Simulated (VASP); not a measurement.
# ZnO (P6_3mc) in VASP: notebook, part 3 of 3

VASP 6.6.1. Earlier steps stand in the parts before.

**5. Single point, PBE (atoms displaced along a vibrational mode, the cell strained)**

INCAR

```
SYSTEM = ZnO
  PREC = Accurate
  ENCUT = 600
  EDIFF = 1E-6
  ISMEAR = 0
  SIGMA = 0.05
  LREAL = .False.
  LASPH = .True.
  NELM = 120
  ALGO = Normal
  ISIF = 2
  LWAVE = .False.
  LCHARG = .False.
  GGA = PE
  NBANDS = 26
  GGA_COMPAT = .False.
```

KPOINTS

```
regular mesh
0
Gamma
  9 9 6
  0 0 0
```

POSCAR

```
ZnO
1.0
    3.2797238684      0.0000000000      0.0000000000
   -1.6398619342      2.8403241874      0.0000000000
    0.0000000000      0.0000000000      5.0465601497
Zn O
2 2
Direct
    0.3333333333      0.6666666667     -0.0045739518
    0.6666666667      0.3333333333      0.4954260482
    0.3333333333      0.6666666667      0.4053644294
    0.6666666667      0.3333333333      0.9053644294
```

Launch:

```
> cat potpaw_PBE.64/Zn/POTCAR potpaw_PBE.64/O/POTCAR > POTCAR
> mpirun -np 1 vasp_std > vasp.out
```

Wall time 69 s (1 thread of Intel Xeon 8481C, shared host); peak memory 0.21 GiB.

Results (log left out):

* Free energy: -17.7448 eV
* Pressure: 7.4 GPa
* Largest force: 0.397 eV/Å
* Band gap on the k mesh: 0.86 eV

Forces in eV/Å, atoms in the order of the input:
```
Zn   0.000  0.000  0.397
Zn   0.000  0.000  0.397
O    0.000  0.000 -0.397
O    0.000  0.000 -0.397
```

Stress tensor (GPa, compression positive):
```
8.53 0.00 0.00
0.00 8.53 0.00
0.00 0.00 5.15
```

Levels at points of the mesh, in eV from the valence-band top:
| k point | band 15 | band 16 | band 17 | band 18 | band 19 | band 20 | band 21 | band 22 |
| --- | --- | --- | --- | --- | --- | --- | --- | --- |
| (0.00, 0.00, 0.00) | -0.68 | -0.30 | 0.00 | 0.00 | 0.86 | 5.01 | 8.54 | 12.51 |
| (0.00, 0.00, 0.50) | -0.33 | -0.33 | -0.33 | -0.33 | 3.56 | 3.56 | 10.25 | 10.25 |

Caveat: the cell differs from its parent crystal (atoms displaced along a vibrational mode, the cell strained); the cell stands under pressure.

**6. Single point, PBE (atoms displaced along a vibrational mode, the cell strained)**

INCAR

```
PREC = Accurate
ENCUT = 600
EDIFF = 1E-6
ISMEAR = 0
SIGMA = 0.05
LREAL = False
LASPH = True
NELM = 120
ALGO = Normal
ISIF = 2
LWAVE = False
LCHARG = False
GGA = PE
NBANDS = 26
GGA_COMPAT = False
```

KPOINTS

```
regular mesh
0
Gamma
  9 9 6
```

Changes to POSCAR since step 5:

```diff
@@ -4,3 +4,3 @@
    -1.6398619342      2.8403241874      0.0000000000
-    0.0000000000      0.0000000000      5.0465601497
+    0.0000000000      0.0000000000      4.9232150836
 Zn O
```

Potentials or basis: VASP PAW PBE potentials, release 64 (Zn, O).

Launch:

```
> cat potpaw_PBE.64/Zn/POTCAR potpaw_PBE.64/O/POTCAR > POTCAR
> mpirun -np 1 vasp_std > vasp.out
```

OUTCAR:

```text
PREC = Accurate
   ENCUT = 600
   EDIFF = 1E-6
   ISMEAR = 0
   LREAL = False
   LASPH = True
   NELM = 120
   ISIF = 2
   GGA = PE

 ion  position               nearest neighbor table
   1  0.333  0.667  0.995-   4 1.94   4 1.94   4 1.94   3 2.02
   2  0.667  0.333  0.495-   3 1.94   3 1.94   3 1.94   4 2.02
   3  0.333  0.667  0.405-   2 1.94   2 1.94   2 1.94   1 2.02
   4  0.667  0.333  0.905-   1 1.94   1 1.94   1 1.94   2 2.02

  LATTYP: Found a hexagonal cell.
 ALAT       =     3.2797238684
 C/A-ratio  =     1.5011065813

  Lattice vectors:

 A1 = (   3.2797238684,   0.0000000000,   0.0000000000)
 A2 = (  -1.6398619342,   2.8403241874,   0.0000000000)
 A3 = (   0.0000000000,   0.0000000000,   4.9232150836)

Analysis of symmetry for initial positions (statically):
=====================================================================
 Subroutine PRICEL returns:
 Original cell was already a primitive cell.

 Routine SETGRP: Setting up the symmetry group for a
[... 166 lines left out ...]

 Free energy of the ion-electron system (eV)
  ---------------------------------------------------
  ext. energy  EPLUGINS =         0.00000000
  ---------------------------------------------------
  free energy    TOTEN  =       -17.68395968 eV

  energy without entropy =      -17.68395968  energy(sigma->0) =      -17.68395968

 E-fermi :   1.7138     XC(G=0): -11.1139

 val. band max:        1.5095536331   @ k =   0.0000   0.0000   0.0000
 cond. band min:       2.4215664724   @ k =   0.0000   0.0000   0.0000
 fundamental gap:      0.9120128393
 Fermi energy:         1.7138202006

 k-point     1 :       0.0000    0.0000    0.0000
  band No.  band energies     occupation
      1     -16.8212      2.00000
      2     -15.9341      2.00000
      3      -4.3984      2.00000
      4      -4.3984      2.00000
      5      -4.3026      2.00000
      6      -4.3026      2.00000
[... 685 lines left out ...]
     25      15.0300      0.00000
     26      16.0415      0.00000

 [... further k-points ...]
[... 5 lines left out ...]
  --------------------------------------------------------------------------------------
  -------------------------------------------------------------------------------------
  Total        3.0768266      3.0768266      3.2918421      0.0000000      0.0000000      0.0000000
  in kB      107.4879068    107.4879068    114.9993990      0.0000000      0.0000000      0.0000000
  external PRESSURE =     109.9917375 kB  Pullay stress =       0.0000000 kB

 VOLUME and BASIS-vectors are now :
 -----------------------------------------------------------------------------
  energy-cutoff  :      600.00
  volume of cell :       45.86
      direct lattice vectors                 reciprocal lattice vectors
     3.279723868  0.000000000  0.000000000     0.304903718  0.176036243  0.000000000
    -1.639861934  2.840324187  0.000000000     0.000000000  0.352072487  0.000000000
     0.000000000  0.000000000  4.923215084     0.000000000  0.000000000  0.203119300

 POSITION                                       TOTAL-FORCE (eV/Angst)
 -----------------------------------------------------------------------------------
     -0.00000      1.89355      4.90070         0.000000      0.000000      0.209311
      1.63986      0.94677      2.43909        -0.000000      0.000000      0.209311
     -0.00000      1.89355      1.99570         0.000000      0.000000     -0.209311
      1.63986      0.94677      4.45730         0.000000      0.000000     -0.209311
 -----------------------------------------------------------------------------------
    total drift:                                0.000000      0.000000      0.000707

  FREE ENERGIE OF THE ION-ELECTRON SYSTEM (eV)
  ---------------------------------------------------
  free  energy   TOTEN  =       -17.6839596778 eV

  energy  without entropy=      -17.6839596778  energy(sigma->0) =      -17.68395968
```

stdout:

```text
POSCAR found type information on POSCAR ZnO
 POSCAR found :  2 types and       4 ions
 scaLAPACK will be used
 LDA part: xc-table for (Slater+PW92), standard interpolation
 POSCAR, INCAR and KPOINTS ok, starting setup
 FFT: planning ... GRIDC
 FFT: planning ... GRID_SOFT
 FFT: planning ... GRID
 WAVECAR not read
 entering main loop
```

Wall time 98 s (1 thread of Intel Xeon 8481C, shared host); peak memory 0.2 GiB.

What came out:

```
Free energy            : -17.6840 eV
Pressure               : 11.0 GPa
Largest force          : 0.209 eV/Å
Band gap on the k mesh : 0.91 eV
```

Forces in eV/Å, atoms in the order of the input:
```
Zn   0.000  0.000  0.209
Zn   0.000  0.000  0.209
O    0.000  0.000 -0.209
O    0.000  0.000 -0.209
```

Caveat: the cell differs from its parent crystal (atoms displaced along a vibrational mode, the cell strained); the cell stands under pressure.

**7. Summary**

| cell | gap on the mesh (eV) | pressure (GPa) | largest force (eV/Å) |
| --- | --- | --- | --- |
| a = 3.280, b = 3.280, c = 4.923 Å, angles 90.0, 90.0, 120.0°, 4 atoms, atomic positions A | 0.91 | 11.3 | 0.08 |
| a = 3.280, b = 3.280, c = 5.047 Å, angles 90.0, 90.0, 120.0°, 4 atoms, atomic positions B | 0.81 | 11.2 | 2.01 |
| a = 3.280, b = 3.280, c = 5.047 Å, angles 90.0, 90.0, 120.0°, 4 atoms, atomic positions C | 0.85 | 7.6 | 0.13 |
| a = 3.280, b = 3.280, c = 5.047 Å, angles 90.0, 90.0, 120.0°, 4 atoms, atomic positions D | 0.86 | 7.4 | 0.40 |
| a = 3.280, b = 3.280, c = 4.923 Å, angles 90.0, 90.0, 120.0°, 4 atoms, atomic positions D | 0.91 | 11.0 | 0.21 |

Alike in all rows: task single point; level PBE; potentials or basis VASP PAW PBE potentials, release 64 (Zn, O); no spin polarisation; k mesh 9 × 9 × 6; cutoff (eV) 600; smearing gaussian 0.05 eV.

Caveats: the cell stands under pressure (at least some runs); the stress differs along the axes, from 9 to 15 GPa (at least some runs); the stress differs along the axes, from 1 to 32 GPa (at least some runs); forces of over 1 eV/Å act on the atoms, so gaps and moduli don't describe the material at rest (at least some runs); the stress differs along the axes, from 6 to 11 GPa (at least some runs).

Absolute energies hang on the potentials; compare differences alone.
